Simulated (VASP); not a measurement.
A run of VASP 6.6.1 is set up as follows.

Contents of INCAR:

```
PREC = Accurate ; ENCUT = 520
EDIFF = 1E-6 ; ISMEAR = 0
SIGMA = 0.1 ; LREAL = F
LASPH = T ; NELM = 100
ALGO = Fast ; ISIF = 2
LWAVE = F ; LCHARG = F
GGA = PE ; NBANDS = 32
```

The input KPOINTS:

```
Automatic mesh
0
Gamma
  21 21 6
```

Contents of POSCAR:

```
Cr
1.0
    2.6208629143      0.0000000000      0.0000000000
   -1.3104314571      2.2697338636      0.0000000000
    0.0000000000      0.0000000000      8.1708527801
Cr
4
Direct
    0.3333333333      0.6666666667      0.3771645554
    0.6666666667      0.3333333333      0.8771645554
    0.6666666667      0.3333333333      0.6228354446
    0.3333333333      0.6666666667      0.1228354446
```

Potentials or basis: VASP PAW PBE potentials, release 64 (Cr_pv).

The run is started by

```console
$ cat potpaw_PBE.64/Cr_pv/POTCAR > POTCAR
$ mpirun -np 1 vasp_std > vasp.out
```

**Question.** What does it give for the largest force?

**Answer.** 0.141 eV/Å.

**Question.** What does it give for the band gap on the k mesh?

**Answer.** Zero (bands 24 and 25 overlap by 0.75 eV).

Forces on the atoms (eV/Å):
```
Cr   0.000  0.000  0.141
Cr   0.000  0.000  0.141
Cr   0.000  0.000 -0.141
Cr   0.000  0.000 -0.141
```

Caveat: the run has no spin polarisation. Spin polarisation is off, so any magnetic state and its effect on volume and gap are missing.

Cost: the PBE single point behind this (4 atoms in its input) took 3.8 min of wall time on one MPI rank of Intel Xeon Platinum 8488C (Sapphire Rapids). The host was shared, so the time is rough.
